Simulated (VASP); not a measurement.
Set up this calculation in VASP 6.6.1, as the native input.

| Item | Value |
| --- | --- |
| Task | single point |
| Functional | LDA |
| Potentials or basis | VASP PAW LDA potentials, release 64 (Ra_sv, Se) |
| Cutoff | 520 eV |
| k mesh | 6 × 6 × 6 |
| Occupations | gaussian, width 0.05 eV |
| Spin | no spin polarisation |
| Dipole correction | no |
| Further INCAR settings | ALGO = Normal; EDIFF = 1e-06; NBANDS = 15 |

The structure of RaSe lies in POSCAR:

```
RaSe
1.0
    0.0000000000      3.6680633871      3.6680633871
    3.6680633871      0.0000000000      3.6680633871
    3.6680633871      3.6680633871      0.0000000000
Ra Se
1 1
Direct
    0.0000000000      0.0000000000      0.0000000000
    0.2500000000      0.2500000000      0.2500000000
```

The input as run:

INCAR

```
SYSTEM = RaSe
PREC = Accurate
ENCUT = 520
EDIFF = 1E-6
ISMEAR = 0
SIGMA = 0.05
LREAL = .FALSE.
LASPH = .TRUE.
NELM = 100
ALGO = Normal
ISIF = 2
LWAVE = .FALSE.
LCHARG = .FALSE.
GGA = CA
NBANDS = 15
```

KPOINTS

```
Automatic mesh
0
G
  6 6 6
  0 0 0
```

Potentials or basis: VASP PAW LDA potentials, release 64 (Ra_sv, Se).

Command:

```console
$ cat potpaw_LDA.64/Ra_sv/POTCAR potpaw_LDA.64/Se/POTCAR > POTCAR
$ mpirun -np 1 vasp_std > vasp.out
```

It gave:

* Pressure: 0.1 GPa
* Band gap on the k mesh: 1.76 eV (least direct gap 2.53 eV)

Caveat: spin-orbit coupling is left out, which moves the levels of the heavy elements.

It took 27 s on 1 thread of Intel(R) Xeon(R) Platinum 8259CL CPU @ 2.50GHz (Skylake/Cascade Lake) (shared host), peak memory 0.21 GiB.
